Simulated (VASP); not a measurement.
Here is a VASP 6.6.1 calculation.

Contents of INCAR:

```
SYSTEM = Hf8O15
ALGO = Normal
EDIFF = 1E-6
ENCUT = 520
GGA_COMPAT = .FALSE.
ISIF = 2
ISMEAR = -1
LASPH = .TRUE.
LCHARG = .FALSE.
LREAL = .FALSE.
LWAVE = .FALSE.
NBANDS = 102
NELM = 120
PREC = Accurate
SIGMA = 0.01
```

Contents of KPOINTS:

```
Automatic mesh
0
Gamma
  1 1 1
  0.25 0.25 0.25
```

File POSCAR:

```
Hf8O15
1.0
   -3.6047748000      3.6047748000      5.2647067900
    3.6047748000     -3.6047748000      5.2647067900
    3.6047748000      3.6047748000     -5.2647067900
Hf O
8 15
Direct
   -0.0216732900     -0.0332892700      0.4884830600
    0.0151462900      0.4889796600     -0.0344583500
    0.5055759100     -0.0107662400     -0.0356944600
    0.4910593000      0.4706625900      0.4953173000
   -0.0234971000     -0.0389659300     -0.0308903100
    0.0270196700      0.5031182400      0.4955896000
    0.5159239900      0.0018791600      0.4976482900
    0.4797284000      0.4473872700     -0.0401835900
    0.1063195900      0.3199295400      0.6954601300
    0.0078543900      0.8229339700      0.1848483800
    0.4814043500      0.3175197100      0.1617309600
    0.5827424800     -0.1715598000      0.6857028700
    0.3498210900      0.6801191800      0.1635599000
    0.8514472000      0.1755296500      0.1711541400
    0.8694946400      0.6004755800      0.6965684300
    0.1596611300      0.4874812100      0.2894086800
    0.1569022700      0.8861685500      0.7633565500
    0.6563104400      0.3860930000      0.7688677600
    0.6613663000      1.0107004500      0.3062384900
    0.2973501700      0.1356016500      0.2981308700
    0.3839769300      0.6113815300      0.7657417200
    0.8793802400      0.1085494300      0.7656843400
    0.8014889000      0.6288531600      0.2941380000
```

Potentials or basis: VASP PAW LDA potentials, release 64 (Hf_pv, O).

Launch:

```console
$ cat potpaw_LDA.64/Hf_pv/POTCAR potpaw_LDA.64/O/POTCAR > POTCAR
$ mpirun -np 1 vasp_std > vasp.out
```

(1) What does it give for the pressure?

(2) Estimate the largest force.

Answers

(1) -17.1 GPa.

(2) 0.560 eV/Å.

Caveat: the k points lie up to 1.06 Å⁻¹ apart, too coarse for converged energies, forces and pressures.

Cost: the LDA single point behind this (23 atoms in its input) needed 94 s of wall time on one MPI rank of Intel Xeon (Emerald Rapids). The host was shared with other jobs.
